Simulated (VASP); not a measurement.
# Au2S2O (I4/mmm) in VASP: single point with PBE

Aim: the single point of Au2S2O with PBE.

All numbers are computed with VASP 6.6.1; they aren't measurements. Logs are shortened: lines on timing, memory, paths and dates and some standing lists are left out, and cuts for length are marked.

**1. The cell of the first run**

It takes space group I4/mmm (No. 139, tetragonal). The conventional cell has a = 4.923 Å, b = 4.923 Å, c = 7.065 Å, α = 90.00°, β = 90.00°, γ = 90.00°. Within 3.3 Å of S (site symmetry -4m2) lie 4 Au at 2.50 Å and 4 O at 3.03 Å. Au (site symmetry 4mm) has 1 O at 2.18 Å and 4 S at 2.50 Å and 1 Au at 2.70 Å within 2.9 Å. Within 2.9 Å of O (site symmetry 4/mmm) lie 2 Au at 2.18 Å.

The cell was generated, and may not be a known phase.

**2. Single point, PBE**

INCAR reads:

```
SYSTEM = Au2S2O
PREC     = Accurate       ! precision mode
ENCUT    = 600            ! plane-wave cutoff, eV
EDIFF    = 1E-6           ! SCF threshold, eV
ISMEAR   = 0              ! smearing method
SIGMA    = 0.15           ! smearing width, eV
LREAL    = .FALSE.        ! projectors in reciprocal space
LASPH    = .TRUE.         ! aspherical terms in the spheres
NELM     = 120            ! most SCF steps
ALGO     = Normal         ! electronic algorithm
ISIF     = 2              ! what is computed and relaxed
LWAVE    = .FALSE.        ! write WAVECAR
LCHARG   = .TRUE.         ! write CHGCAR
GGA      = PE             ! functional
LELF     = .TRUE.         ! ELF
LVHAR    = .TRUE.       
NBANDS   = 28             ! bands
GGA_COMPAT= .FALSE.
```

KPOINTS reads:

```
regular mesh
0
G
  4 4 4
  0 0 0
```

POSCAR reads:

```
Au2S2O
1.0
   -2.4615090405      2.4615090405      3.5326882821
    2.4615090405     -2.4615090405      3.5326882821
    2.4615090405      2.4615090405     -3.5326882821
S Au O
2 2 1
Direct
    0.7500000000      0.2500000000      0.5000000000
    0.2500000000      0.7500000000      0.5000000000
    0.6909171547      0.6909171547      0.0000000000
    0.3090828453      0.3090828453      0.0000000000
    0.0000000000      0.0000000000      0.0000000000
```

Potentials or basis: VASP PAW PBE potentials, release 64 (S, Au, O).

Started as:

```bash
> cat potpaw_PBE.64/S/POTCAR potpaw_PBE.64/Au/POTCAR potpaw_PBE.64/O/POTCAR > POTCAR
> mpirun -np 1 vasp_std > vasp.out
```

OUTCAR:

```text
SYSTEM = Au2S2O
   PREC = Accurate
   ENCUT = 600
   EDIFF = 1E-6
   ISMEAR = 0
   LREAL = .FALSE.
   LASPH = .TRUE.
   NELM = 120
   ISIF = 2
   GGA = PE

 ion  position               nearest neighbor table
   1  0.750  0.250  0.500-   4 2.50   3 2.50   4 2.50   3 2.50
   2  0.250  0.750  0.500-   4 2.50   3 2.50   4 2.50   3 2.50
   3  0.691  0.691  0.000-   5 2.18   1 2.50   2 2.50   1 2.50   2 2.50   4 2.70   4 3.58   4 3.58
                             4 3.58   4 3.58
   4  0.309  0.309  0.000-   5 2.18   2 2.50   1 2.50   2 2.50   1 2.50   3 2.70   3 3.58   3 3.58
                             3 3.58   3 3.58
   5  0.000  0.000  0.000-   3 2.18   4 2.18

  LATTYP: Found a body centered tetragonal cell.
 ALAT       =     4.9230180810
 C/A-ratio  =     1.4351717682

  Lattice vectors:

 A1 = (  -2.4615090405,   2.4615090405,   3.5326882821)
 A2 = (   2.4615090405,  -2.4615090405,   3.5326882821)
 A3 = (   2.4615090405,   2.4615090405,  -3.5326882821)

Analysis of symmetry for initial positions (statically):
=====================================================================
 Subroutine PRICEL returns:
 Original cell was already a primitive cell.

 Routine SETGRP: Setting up the symmetry group for a
 body centered tetragonal supercell.

 Subroutine GETGRP returns: Found 16 space group operations
 (whereof 16 operations were pure point group operations)
 out of a pool of 16 trial point group operations.

The static configuration has the point symmetry D_4h.

Analysis of symmetry for dynamics (positions and initial velocities):
=====================================================================
 Subroutine PRICEL returns:
 Original cell was already a primitive cell.

 Routine SETGRP: Setting up the symmetry group for a
 body centered tetragonal supercell.

 Subroutine GETGRP returns: Found 16 space group operations
 (whereof 16 operations were pure point group operations)
 out of a pool of 16 trial point group operations.

The dynamic configuration has the point symmetry D_4h.

 Subroutine INISYM returns: Found 16 space group operations
 (whereof 16 operations are pure point group operations),
 and found     1 'primitive' translations

----------------------------------------------------------------------------------------

                                     Primitive cell

  volume of cell :      85.6186

  direct lattice vectors                    reciprocal lattice vectors
    -2.461509041  2.461509041  3.532688282     0.000000000  0.203127428  0.141535273
     2.461509041 -2.461509041  3.532688282     0.203127428  0.000000000  0.141535273
     2.461509041  2.461509041 -3.532688282     0.203127428  0.203127428  0.000000000

  length of vectors
     4.959631036  4.959631036  4.959631036     0.247574202  0.247574202  0.287265563

  position of ions in fractional coordinates (direct lattice)
     0.750000000  0.250000000  0.500000000
     0.250000000  0.750000000  0.500000000
     0.690917155  0.690917155  0.000000000
     0.309082845  0.309082845  0.000000000
     0.000000000  0.000000000  0.000000000

  ion indices of the primitive-cell ions
   primitive index   ion index
                 1           1
                 2           2
                 3           3
                 4           4
                 5           5

----------------------------------------------------------------------------------------

 KPOINTS: regular mesh

Automatic generation of k-mesh.
 Grid dimensions read from file:
 generate k-points for:    4    4    4

 Generating k-lattice:

  Cartesian coordinates                     Fractional coordinates (reciprocal lattice)
     0.000000000  0.050781857  0.035383818     0.250000000  0.000000000  0.000000000
     0.050781857  0.000000000  0.035383818     0.000000000  0.250000000  0.000000000
     0.050781857  0.050781857  0.000000000     0.000000000  0.000000000  0.250000000

  Length of vectors
     0.061893550  0.061893550  0.071816391

  Shift w.r.t. Gamma in fractional coordinates (k-lattice)
     0.000000000  0.000000000  0.000000000

 Subroutine IBZKPT returns following result:
 ===========================================

 Found     13 irreducible k-points:

 Following reciprocal coordinates:
            Coordinates               Weight
  0.000000  0.000000  0.000000      1.000000
  0.250000  0.000000  0.000000      8.000000
  0.500000  0.000000  0.000000      4.000000
  0.250000  0.250000  0.000000      8.000000
  0.500000  0.250000  0.000000     16.000000
 -0.250000  0.250000  0.000000      4.000000
  0.500000  0.500000  0.000000      2.000000
  0.250000  0.250000  0.250000      2.000000
 -0.250000  0.250000  0.250000      4.000000
  0.500000  0.500000  0.250000      4.000000
 -0.250000  0.500000  0.250000      8.000000
 -0.250000 -0.250000  0.250000      2.000000
  0.500000  0.500000  0.500000      1.000000
   k-points           NKPTS =     13   k-points in BZ     NKDIM =     13   number of bands    NBANDS=     28
   number of dos      NEDOS =    301   number of ions     NIONS =      5
   total plane-waves  NPLWV =  64000
   dimension x,y,z NGX =    40 NGY =   40 NGZ =   40
   dimension x,y,z NGXF=    80 NGYF=   80 NGZF=   80
   ions per type =               2   2   1
   NGX,Y,Z   is equivalent  to a cutoff of  13.41, 13.41, 13.41 a.u.
   NGXF,Y,Z  is equivalent  to a cutoff of  26.82, 26.82, 26.82 a.u.
 SYSTEM =  Au2S2O
   PREC   = accura    normal or accurate (medium, high low for compatibility)
   ISTART =      0    job   : 0-new  1-cont  2-samecut
   ICHARG =      2    charge: 1-file 2-atom 10-const
   ISPIN  =      1    spin polarized calculation?
   LNONCOLLINEAR =      F non collinear calculations
   LSORBIT =      F    spin-orbit coupling
   LASPH  =      T    aspherical Exc in radial PAW
   ENCUT  =  600.0 eV  44.10 Ry    6.64 a.u.   9.91  9.91  9.91*2*pi/ulx,y,z
   NELM   =    120;   NELMIN=  2; NELMDL= -5     # of ELM steps
   EDIFF  = 0.1E-05   stopping-criterion for ELM
   LREAL  =      F    real-space projection
   EDIFFG = 0.1E-04   stopping-criterion for IOM
   NSW    =      0    number of steps for IOM
   IBRION =     -1    ionic relax: 0-MD 1-quasi-New 2-CG
   NFREE  =      0    steps in history (QN), initial steepest desc. (CG)
   ISIF   =      2    stress and relaxation
   ISYM   =      2    0-nonsym 1-usesym 2-fastsym
   POTIM  = 0.5000    time-step for ionic-motion
   TEBEG  =    0.0;   TEEND  =   0.0 temperature during run
   PSTRESS=    0.0 pullay stress
   NELECT =      40.0000    total number of electrons
   NUPDOWN=      -1.0000    fix difference up-down
   EMIN   =  10.00;   EMAX   =-10.00  energy-range for DOS
   EFERMI =   0.00;   METHOD = LEGACY
   ISMEAR =     0;   SIGMA  =   0.15  broadening in eV -4-tet -1-fermi 0-gaus
   EFERMI_NEDOS =   21; number of points for ismear=-14 and -15
   IALGO  =     38    algorithm
   IMIX   =      4    mixing-type and parameters
     AMIX     =   0.40;   BMIX     =  1.00
     AMIX_MAG =   1.60;   BMIX_MAG =  1.00
  volume/ion in A,a.u.               =      17.12       115.56
  Fermi-wavevector in a.u.,A,eV,Ry     =   1.270297  2.400514 21.955118  1.613656
  Thomas-Fermi vector in A             =   2.403292
   LORBIT       =      0    0 simple, 1 ext, 2 COOP (PROOUT), +10 PAW based schemes
   GGA     = PE    functional components
   LHFCALC =     F    Hartree Fock is set to
   AEXX    =    0.0000 exact exchange contribution
   IVDW    =     0    specifies the selected vdW correction
   LEPSILON=     F    determine dielectric tensor
   LRPA    =     F    only Hartree local field effects (RPA)
 non-spin polarized calculation
 Gauss-broadening in eV      SIGMA  =   0.15
  energy-cutoff  :      600.00
  volume of cell :       85.62
 maximum number of plane-waves:      2870
   NGX = 19   NGY = 19   NGZ = 19

 number of electron      40.0000000 magnetization

 Free energy of the ion-electron system (eV)
  ---------------------------------------------------
  ext. energy  EPLUGINS =         0.00000000
  ---------------------------------------------------
  free energy    TOTEN  =       -17.10344945 eV

  energy without entropy =      -17.05506467  energy(sigma->0) =      -17.07925706

 E-fermi :   5.4435     XC(G=0): -10.8801

 val. band max:        5.4400709973   @ k =   0.2500   0.2500   0.2500
 cond. band min:       5.4557882951   @ k =   0.2500   0.2500   0.0000
 fundamental gap:      0.0157172978
 Fermi energy:         5.4434739944

 k-point     1 :       0.0000    0.0000    0.0000
  band No.  band energies     occupation
      1     -10.9789      2.00000
      2      -8.1828      2.00000
      3      -7.1503      2.00000
      4       0.0574      2.00000
      5       0.3078      2.00000
      6       0.3078      2.00000
[... 20 lines left out ...]
     27      13.4134      0.00000
     28      14.7684      0.00000

 k-point     2 :       0.2500    0.0000    0.0000
  band No.  band energies     occupation
      1     -10.8966      2.00000
      2      -8.0043      2.00000
      3      -7.1908      2.00000
      4      -0.5786      2.00000
      5      -0.5096      2.00000
      6      -0.2546      2.00000
[... 20 lines left out ...]
     27      13.4827      0.00000
     28      15.3448      0.00000

 k-point     3 :       0.5000    0.0000    0.0000
  band No.  band energies     occupation
      1     -10.8154      2.00000
      2      -7.6030      2.00000
      3      -7.4510      2.00000
      4      -1.1714      2.00000
      5      -0.8500      2.00000
      6      -0.7721      2.00000
[... 20 lines left out ...]
     27      14.8509      0.00000
     28      15.4452      0.00000

 k-point     4 :       0.2500    0.2500    0.0000
  band No.  band energies     occupation
      1     -10.8194      2.00000
      2      -7.7638      2.00000
      3      -7.2571      2.00000
      4      -1.1518      2.00000
      5      -0.8471      2.00000
      6      -0.4020      2.00000
[... 20 lines left out ...]
     27      14.2837      0.00000
     28      15.3427      0.00000

 k-point     5 :       0.5000    0.2500    0.0000
  band No.  band energies     occupation
      1     -10.8090      2.00000
      2      -7.4864      2.00000
      3      -7.2545      2.00000
      4      -1.4260      2.00000
      5      -1.2094      2.00000
      6      -0.5862      2.00000
[... 20 lines left out ...]
     27      13.6578      0.00000
     28      14.7990      0.00000

 k-point     6 :      -0.2500    0.2500    0.0000
  band No.  band energies     occupation
      1     -10.8843      2.00000
      2      -7.8513      2.00000
      3      -7.0818      2.00000
      4      -0.8691      2.00000
      5      -0.5658      2.00000
      6      -0.5267      2.00000
[... 122 lines left out ...]
      5      -0.4733      2.00000
      6      -0.2879      2.00000
[... 20 lines left out ...]
     27      14.3816      0.00000
     28      14.7307      0.00000

 k-point    11 :      -0.2500    0.5000    0.2500
  band No.  band energies     occupation
      1     -10.8034      2.00000
      2      -7.9121      2.00000
      3      -7.4141      2.00000
      4      -0.8866      2.00000
      5      -0.4553      2.00000
      6      -0.2021      2.00000
[... 20 lines left out ...]
     27      14.8950      0.00000
     28      15.3899      0.00000

 k-point    12 :      -0.2500   -0.2500    0.2500
  band No.  band energies     occupation
      1     -10.8650      2.00000
      2      -8.1703      2.00000
      3      -7.3086      2.00000
      4      -0.8481      2.00000
      5       0.0782      2.00000
      6       0.0782      2.00000
[... 20 lines left out ...]
     27      14.4242      0.00000
     28      15.0833      0.00000

 k-point    13 :       0.5000    0.5000    0.5000
  band No.  band energies     occupation
      1     -10.7891      2.00000
      2      -8.1309      2.00000
      3      -7.4558      2.00000
      4      -0.1747      2.00000
      5      -0.1747      2.00000
      6       0.4953      2.00000
[... 20 lines left out ...]
     27      15.6471      0.00000
     28      16.2158      0.00000

------------------------ aborting loop because EDIFF is reached ----------------------------------------

  FORCE on cell =-STRESS in cart. coord.  units (eV):
  Direction    XX          YY          ZZ          XY          YZ          ZX
  --------------------------------------------------------------------------------------
  -------------------------------------------------------------------------------------
  Total        0.1664374      0.1664374     -0.1360470      0.0000000     -0.0000000      0.0000000
  in kB        3.1145357      3.1145357     -2.5458412      0.0000000     -0.0000000      0.0000000
  external PRESSURE =       1.2277434 kB  Pullay stress =       0.0000000 kB

 VOLUME and BASIS-vectors are now :
 -----------------------------------------------------------------------------
  energy-cutoff  :      600.00
  volume of cell :       85.62
      direct lattice vectors                 reciprocal lattice vectors
    -2.461509041  2.461509041  3.532688282     0.000000000  0.203127428  0.141535273
     2.461509041 -2.461509041  3.532688282     0.203127428  0.000000000  0.141535273
     2.461509041  2.461509041 -3.532688282     0.203127428  0.203127428  0.000000000

 POSITION                                       TOTAL-FORCE (eV/Angst)
 -----------------------------------------------------------------------------------
      0.00000      2.46151      1.76634        -0.000000     -0.000000      0.000000
      2.46151      0.00000      1.76634        -0.000000     -0.000000      0.000000
      0.00000      0.00000      4.88159        -0.000000     -0.000000      0.002295
      0.00000      0.00000      2.18379         0.000000      0.000000     -0.002295
      0.00000      0.00000      0.00000        -0.000000     -0.000000      0.000000
 -----------------------------------------------------------------------------------
    total drift:                               -0.000000     -0.000000      0.000000

  FREE ENERGIE OF THE ION-ELECTRON SYSTEM (eV)
  ---------------------------------------------------
  free  energy   TOTEN  =       -17.1034494488 eV

  energy  without entropy=      -17.0550646674  energy(sigma->0) =      -17.07925706
```

Run time: 79 s. Hardware: 1 thread of Intel Xeon 8481C, shared host; peak memory 0.25 GiB.

Results:

* Free energy: -17.1034 eV
* Pressure: 0.1 GPa
* Band gap on the k mesh: zero (bands 20 and 21 overlap by 2.37 eV)

Forces on the atoms (eV/Å):
```
S    0.000  0.000  0.000
S    0.000  0.000  0.000
Au   0.000  0.000  0.002
Au   0.000  0.000 -0.002
O    0.000  0.000  0.000
```

Stress tensor (GPa, compression positive):
```
 0.31  0.00  0.00
 0.00  0.31  0.00
 0.00  0.00 -0.25
```

Caveat: the k points lie up to 0.39 Å⁻¹ apart, too coarse for converged energies and pressures of a metal; spin-orbit coupling is left out, which moves the levels of the heavy elements.
